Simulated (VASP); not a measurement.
# SiBBr (R3m) in VASP: single point with PBE

Aim: the single point of SiBBr with PBE.

All numbers are computed with VASP 6.6.1; they aren't measurements. Logs are shortened: lines on timing, memory, paths and dates and some standing lists are left out, and cuts for length are marked.

## 1. The cell of the first run

It takes space group R3m (No. 160, trigonal). Conventional cell: a = 3.541 Å, b = 3.541 Å, c = 12.951 Å, α = 90.00°, β = 90.00°, γ = 120.00°. Within 3.3 Å of Si (site symmetry 3m) lie 4 Br at 2.51 to 2.86 Å and 6 B at 2.82 to 3.13 Å. B (site symmetry 3m) has 3 Br at 2.24 Å and 3 Si at 2.82 Å within 3.0 Å. Within 3.0 Å of Br (site symmetry 3m) lie 3 B at 2.24 Å and 4 Si at 2.51 to 2.86 Å.

## 2. Single point, PBE

File INCAR:

```
ALGO = Normal
EDIFF = 1E-6
ENCUT = 500
GGA = PE
GGA_COMPAT = False
ISIF = 2
ISMEAR = 0
LASPH = True
LCHARG = False
LREAL = False
LWAVE = False
NBANDS = 14
NELM = 120
PREC = Accurate
SIGMA = 0.1
```

File KPOINTS:

```
k-points
0
Gamma
  6 6 6
```

File POSCAR:

```
SiBBr
1.0
    1.7702923000      1.0220787400      4.3170337600
   -1.7702923000      1.0220787400      4.3170337600
    0.0000000000     -2.0441574700      4.3170337600
Si B Br
1 1 1
Direct
    0.0000000000      0.0000000000      0.0000000000
    0.5163071300      0.5163071300      0.5163071300
    0.7792715800      0.7792715800      0.7792715800
```

Potentials or basis: VASP PAW PBE potentials, release 64 (Si, B, Br).

Run with:

```
> cat potpaw_PBE.64/Si/POTCAR potpaw_PBE.64/B/POTCAR potpaw_PBE.64/Br/POTCAR > POTCAR
> mpirun -np 1 vasp_std > vasp.out
```

OUTCAR:

```text
EDIFF = 1E-6
   ENCUT = 500
   GGA = PE
   ISIF = 2
   ISMEAR = 0
   LASPH = True
   LREAL = False
   NELM = 120
   PREC = Accurate

 ion  position               nearest neighbor table
   1  0.000  0.000  0.000-   3 2.51   3 2.51   3 2.51   3 2.86
   2  0.516  0.516  0.516-   3 2.24   3 2.24   3 2.24
   3  0.779  0.779  0.779-   2 2.24   2 2.24   2 2.24   1 2.51   1 2.51   1 2.51   1 2.86

  LATTYP: Found a trigonal (rhomboedric) cell.
 ALAT       =     4.7765427103
 COS(alpha) =     0.7252785145

  Lattice vectors:

 A1 = (   1.7702923000,   1.0220787400,   4.3170337600)
 A2 = (  -1.7702923000,   1.0220787400,   4.3170337600)
 A3 = (   0.0000000000,  -2.0441574700,   4.3170337600)

Analysis of symmetry for initial positions (statically):
=====================================================================
 Subroutine PRICEL returns:
 Original cell was already a primitive cell.

 Routine SETGRP: Setting up the symmetry group for a
 trigonal (rhombohedral) supercell.

 Subroutine GETGRP returns: Found  6 space group operations
 (whereof  6 operations were pure point group operations)
 out of a pool of 12 trial point group operations.

The static configuration has the point symmetry C_3v.

Analysis of symmetry for dynamics (positions and initial velocities):
=====================================================================
 Subroutine PRICEL returns:
 Original cell was already a primitive cell.

 Routine SETGRP: Setting up the symmetry group for a
 trigonal (rhombohedral) supercell.

 Subroutine GETGRP returns: Found  6 space group operations
 (whereof  6 operations were pure point group operations)
 out of a pool of 12 trial point group operations.

The dynamic configuration has the point symmetry C_3v.

 Subroutine INISYM returns: Found  6 space group operations
 (whereof  6 operations are pure point group operations),
 and found     1 'primitive' translations

----------------------------------------------------------------------------------------

                                     Primitive cell

  volume of cell :      46.8669

  direct lattice vectors                    reciprocal lattice vectors
     1.770292300  1.022078740  4.317033760     0.282439233  0.163066367  0.077213511
    -1.770292300  1.022078740  4.317033760    -0.282439233  0.163066367  0.077213511
     0.000000000 -2.044157470  4.317033760     0.000000000 -0.326132735  0.077213511

  length of vectors
     4.776542710  4.776542710  4.776542709     0.335148455  0.335148455  0.335148455

  position of ions in fractional coordinates (direct lattice)
     0.000000000  0.000000000  0.000000000
     0.516307130  0.516307130  0.516307130
     0.779271580  0.779271580  0.779271580

  ion indices of the primitive-cell ions
   primitive index   ion index
                 1           1
                 2           2
                 3           3

----------------------------------------------------------------------------------------

 KPOINTS: k-points

Automatic generation of k-mesh.
 Grid dimensions read from file:
 generate k-points for:    6    6    6

 Generating k-lattice:

  Cartesian coordinates                     Fractional coordinates (reciprocal lattice)
     0.047073206  0.027177728  0.012868918     0.166666667  0.000000000  0.000000000
    -0.047073206  0.027177728  0.012868918     0.000000000  0.166666667  0.000000000
     0.000000000 -0.054355456  0.012868919    -0.000000000 -0.000000000  0.166666667

  Length of vectors
     0.055858076  0.055858076  0.055858076

  Shift w.r.t. Gamma in fractional coordinates (k-lattice)
     0.000000000  0.000000000  0.000000000

 Subroutine IBZKPT returns following result:
 ===========================================

 Found     32 irreducible k-points:

 Following reciprocal coordinates:
            Coordinates               Weight
  0.000000  0.000000  0.000000      1.000000
  0.166667 -0.000000  0.000000      6.000000
  0.333333 -0.000000  0.000000      6.000000
  0.500000 -0.000000  0.000000      3.000000
  0.166667  0.166667  0.000000      6.000000
  0.333333  0.166667  0.000000     12.000000
[... 16 lines left out ...]
  0.500000  0.500000  0.166667      6.000000
 -0.333333  0.500000  0.166667     12.000000
 [... further k-points ...]
   k-points           NKPTS =     32   k-points in BZ     NKDIM =     32   number of bands    NBANDS=     14
   number of dos      NEDOS =    301   number of ions     NIONS =      3
   total plane-waves  NPLWV =  46656
   dimension x,y,z NGX =    36 NGY =   36 NGZ =   36
   dimension x,y,z NGXF=    72 NGYF=   72 NGZF=   72
   ions per type =               1   1   1
   NGX,Y,Z   is equivalent  to a cutoff of  12.53, 12.53, 12.53 a.u.
   NGXF,Y,Z  is equivalent  to a cutoff of  25.06, 25.06, 25.06 a.u.
 SYSTEM =  unknown system
   PREC   = accura    normal or accurate (medium, high low for compatibility)
   ISTART =      0    job   : 0-new  1-cont  2-samecut
   ICHARG =      2    charge: 1-file 2-atom 10-const
   ISPIN  =      1    spin polarized calculation?
   LNONCOLLINEAR =      F non collinear calculations
   LSORBIT =      F    spin-orbit coupling
   LASPH  =      T    aspherical Exc in radial PAW
   ENCUT  =  500.0 eV  36.75 Ry    6.06 a.u.   8.71  8.71  8.71*2*pi/ulx,y,z
   NELM   =    120;   NELMIN=  2; NELMDL= -5     # of ELM steps
   EDIFF  = 0.1E-05   stopping-criterion for ELM
   LREAL  =      F    real-space projection
   EDIFFG = 0.1E-04   stopping-criterion for IOM
   NSW    =      0    number of steps for IOM
   IBRION =     -1    ionic relax: 0-MD 1-quasi-New 2-CG
   NFREE  =      0    steps in history (QN), initial steepest desc. (CG)
   ISIF   =      2    stress and relaxation
   ISYM   =      2    0-nonsym 1-usesym 2-fastsym
   POTIM  = 0.5000    time-step for ionic-motion
   TEBEG  =    0.0;   TEEND  =   0.0 temperature during run
   PSTRESS=    0.0 pullay stress
   NELECT =      14.0000    total number of electrons
   NUPDOWN=      -1.0000    fix difference up-down
   EMIN   =  10.00;   EMAX   =-10.00  energy-range for DOS
   EFERMI =   0.00;   METHOD = LEGACY
   ISMEAR =     0;   SIGMA  =   0.10  broadening in eV -4-tet -1-fermi 0-gaus
   EFERMI_NEDOS =   21; number of points for ismear=-14 and -15
   IALGO  =     38    algorithm
   IMIX   =      4    mixing-type and parameters
     AMIX     =   0.40;   BMIX     =  1.00
     AMIX_MAG =   1.60;   BMIX_MAG =  1.00
  volume/ion in A,a.u.               =      15.62       105.42
  Fermi-wavevector in a.u.,A,eV,Ry     =   1.094365  2.068050 16.294808  1.197635
  Thomas-Fermi vector in A             =   2.230668
   LORBIT       =      0    0 simple, 1 ext, 2 COOP (PROOUT), +10 PAW based schemes
   GGA     = PE    functional components
   LHFCALC =     F    Hartree Fock is set to
   AEXX    =    0.0000 exact exchange contribution
   IVDW    =     0    specifies the selected vdW correction
   LEPSILON=     F    determine dielectric tensor
   LRPA    =     F    only Hartree local field effects (RPA)
 non-spin polarized calculation
 Gauss-broadening in eV      SIGMA  =   0.10
  energy-cutoff  :      500.00
  volume of cell :       46.87
 maximum number of plane-waves:      1210
   NGX = 17   NGY = 17   NGZ = 17

 number of electron      14.0000000 magnetization

 Free energy of the ion-electron system (eV)
  ---------------------------------------------------
  ext. energy  EPLUGINS =         0.00000000
  ---------------------------------------------------
  free energy    TOTEN  =        -7.54573675 eV

  energy without entropy =       -7.53793286  energy(sigma->0) =       -7.54183480

 E-fermi :   7.1713     XC(G=0): -10.5475

 val. band max:        7.1318113393   @ k =   0.3333  -0.0000   0.0000
 cond. band min:       7.2043597700   @ k =   0.3333   0.3333   0.1667
 fundamental gap:      0.0725484307
 Fermi energy:         7.1713210892

 k-point     1 :       0.0000    0.0000    0.0000
  band No.  band energies     occupation
      1     -12.4974      2.00000
      2      -1.5059      2.00000
      3      -0.1822      2.00000
      4       1.5968      2.00000
      5       1.5968      2.00000
      6       5.2856      2.00000
      7       6.9773      1.99392
      8       6.9773      1.99392
      9       8.0206      0.00000
     10      11.3981      0.00000
     11      11.3981      0.00000
     12      11.9971      0.00000
     13      13.5154      0.00000
     14      13.5154      0.00000

 k-point     2 :       0.1667   -0.0000    0.0000
  band No.  band energies     occupation
      1     -12.2606      2.00000
      2      -1.5182      2.00000
      3      -0.8315      2.00000
      4       1.1505      2.00000
      5       1.1719      2.00000
      6       5.0145      2.00000
      7       6.8785      1.99997
      8       7.2966      0.07638
      9       9.4612      0.00000
     10      10.1347      0.00000
     11      11.0025      0.00000
     12      11.7080      0.00000
     13      14.9804      0.00000
     14      15.3209      0.00000

 k-point     3 :       0.3333   -0.0000    0.0000
  band No.  band energies     occupation
      1     -11.7020      2.00000
      2      -3.0527      2.00000
      3      -0.8963      2.00000
      4       0.5203      2.00000
      5       1.4697      2.00000
      6       4.1853      2.00000
      7       6.8956      1.99990
      8       7.1318      1.42367
      9       8.8949      0.00000
     10       9.9819      0.00000
     11      11.7991      0.00000
     12      12.2860      0.00000
     13      16.0469      0.00000
     14      17.1200      0.00000

 k-point     4 :       0.5000   -0.0000    0.0000
  band No.  band energies     occupation
      1     -11.3586      2.00000
      2      -3.9815      2.00000
      3      -0.3017      2.00000
      4       0.2536      2.00000
      5       0.7831      2.00000
      6       5.7285      2.00000
      7       5.9811      2.00000
      8       6.9042      1.99984
      9       7.4540      0.00006
     10       9.0577      0.00000
     11      13.5443      0.00000
     12      13.7600      0.00000
     13      16.6043      0.00000
     14      17.3440      0.00000

 k-point     5 :       0.1667    0.1667    0.0000
  band No.  band energies     occupation
      1     -12.2470      2.00000
      2      -1.9987      2.00000
      3      -0.5426      2.00000
      4       1.0926      2.00000
      5       1.5370      2.00000
      6       4.7936      2.00000
      7       7.0348      1.94641
      8       7.5468      0.00000
      9       9.0929      0.00000
     10       9.9134      0.00000
     11      11.7108      0.00000
[... 276 lines left out ...]
 k-point    22 :      -0.1667    0.3333    0.1667
  band No.  band energies     occupation
      1     -11.3591      2.00000
      2      -3.5081      2.00000
      3      -1.2987      2.00000
      4      -0.5112      2.00000
      5       2.4066      2.00000
      6       3.5383      2.00000
      7       6.2293      2.00000
      8       7.6163      0.00000
      9      10.2446      0.00000
     10      11.2740      0.00000
     11      11.7965      0.00000
     12      12.4518      0.00000
     13      15.3700      0.00000
     14      16.2688      0.00000

 k-point    23 :       0.5000    0.5000    0.1667
  band No.  band energies     occupation
      1     -11.6076      2.00000
      2      -3.2625      2.00000
      3      -2.1245      2.00000
      4       0.2973      2.00000
      5       2.9766      2.00000
      6       4.9704      2.00000
      7       6.3218      2.00000
      8       9.3195      0.00000
      9       9.8993      0.00000
     10      10.4382      0.00000
     11      11.1159      0.00000
     12      11.9038      0.00000
     13      13.4913      0.00000
     14      16.2067      0.00000

 k-point    24 :      -0.3333    0.5000    0.1667
  band No.  band energies     occupation
      1     -11.3060      2.00000
      2      -3.5094      2.00000
      3      -1.8737      2.00000
      4      -0.9392      2.00000
      5       2.8133      2.00000
      6       5.1355      2.00000
      7       6.5612      2.00000
      8       8.0542      0.00000
      9       9.1109      0.00000
     10      10.6715      0.00000
     11      11.8892      0.00000
     12      13.3024      0.00000
     13      13.9576      0.00000
     14      15.8006      0.00000

 [... further k-points ...]
[... 5 lines left out ...]
  --------------------------------------------------------------------------------------
  -------------------------------------------------------------------------------------
  Total        3.6925229      3.6925229      5.7434220      0.0000000      0.0000000      0.0000000
  in kB      126.2315013    126.2315014    196.3429374      0.0000000      0.0000002      0.0000000
  external PRESSURE =     149.6019801 kB  Pullay stress =       0.0000000 kB

 VOLUME and BASIS-vectors are now :
 -----------------------------------------------------------------------------
  energy-cutoff  :      500.00
  volume of cell :       46.87
      direct lattice vectors                 reciprocal lattice vectors
     1.770292300  1.022078740  4.317033760     0.282439233  0.163066367  0.077213511
    -1.770292300  1.022078740  4.317033760    -0.282439233  0.163066367  0.077213511
     0.000000000 -2.044157470  4.317033760     0.000000000 -0.326132735  0.077213511

 POSITION                                       TOTAL-FORCE (eV/Angst)
 -----------------------------------------------------------------------------------
      0.00000      0.00000      0.00000         0.000000     -0.000000     -2.695342
      0.00000      0.00000      6.68675         0.000000      0.000000      2.427252
      0.00000      0.00000     10.09243         0.000000      0.000000      0.268090
 -----------------------------------------------------------------------------------
    total drift:                               -0.000000     -0.000000     -0.000306

  FREE ENERGIE OF THE ION-ELECTRON SYSTEM (eV)
  ---------------------------------------------------
  free  energy   TOTEN  =        -7.5457367455 eV

  energy  without entropy=       -7.5379328569  energy(sigma->0) =       -7.54183480
```

Run time: 53 s. Hardware: 1 thread of Intel Xeon 8259CL, shared host; peak memory 0.21 GiB.

What came out:

- Free energy: -7.5457 eV
- Pressure: 15.0 GPa
- Largest force: 2.695 eV/Å
- Band gap on the k mesh: zero (band 7 reaches 7.56 eV, above the bottom of band 8 at 6.90 eV)

Forces on the atoms (eV/Å):
```
Si   0.000  0.000 -2.695
B    0.000  0.000  2.427
Br   0.000  0.000  0.268
```

Levels at points of the mesh, in eV from the Fermi level:
| k point | band 4 | band 5 | band 6 | band 7 | band 8 | band 9 | band 10 | band 11 |
| --- | --- | --- | --- | --- | --- | --- | --- | --- |
| (0.00, 0.00, 0.00) | -5.57 | -5.57 | -1.89 | -0.19 | -0.19 | 0.85 | 4.23 | 4.23 |
| (0.50, 0.00, 0.00) | -6.92 | -6.39 | -1.44 | -1.19 | -0.27 | 0.28 | 1.89 | 6.37 |
| (0.50, 0.50, 0.00) | -7.16 | -5.82 | -2.54 | -1.25 | 2.22 | 3.40 | 3.46 | 4.37 |
| (0.50, 0.50, 0.50) | -5.72 | -3.36 | -1.35 | 0.39 | 0.39 | 1.73 | 3.67 | 3.71 |

Caveat: forces of over 1 eV/Å act on the atoms, so gaps and moduli don't describe the material at rest.
